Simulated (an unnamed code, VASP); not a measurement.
Ge: VASP beside the unnamed code

```
CELL_PARAMETERS angstrom
-0.02821 2.10200 2.11346
2.07162 -0.03255 2.11780
2.04296 2.07768 -0.00389
ATOMIC_POSITIONS crystal
Ge 0.00000 0.00000 0.00000
```

Change from the starting cell: cell sheared at random, sigma 0.01, atoms nudged by 0.01 Å.

Alike in both runs: task single point; functional r2SCANh; k mesh 6 × 6 × 6; occupations fermi-dirac, width 0.05 eV; no spin polarisation.

|  | VASP | unnamed code |
| --- | --- | --- |
| version | VASP 6.6.1 | unnamed code |
| potentials or method | VASP PAW PBE potentials, release 64 (Ge_d) | unnamed-code PAW |
| plane-wave cutoff (eV) | 520 | 500 |
| valence electrons in the cell | 14 | 14 |

```csv
,VASP,unnamed code,unnamed code less VASP
gap on the k mesh at the Fermi level (eV),none,none,-
pressure (GPa),3.8,4.2,+0.41
"traceless stress, the component that is largest in VASP (GPa)",-7.63,-7.48,+0.155
```

VASP's potentials were made for PBE, not for r2SCANh. A gap of «none» marks a metal or a gap that the smearing closes.

The k mesh is coarse, so the values compare programs but aren't converged.

Time and hardware:

- unnamed code: 36 s of wall time on 1 NVIDIA H100 GPU, with 2 threads of an AMD EPYC 7R13 (Zen 3).

Each time is that of a single run on a host shared with other jobs, which can slow it. A time includes anything else that the run computed. The unnamed code was a development build. These times show the scale of the cost.
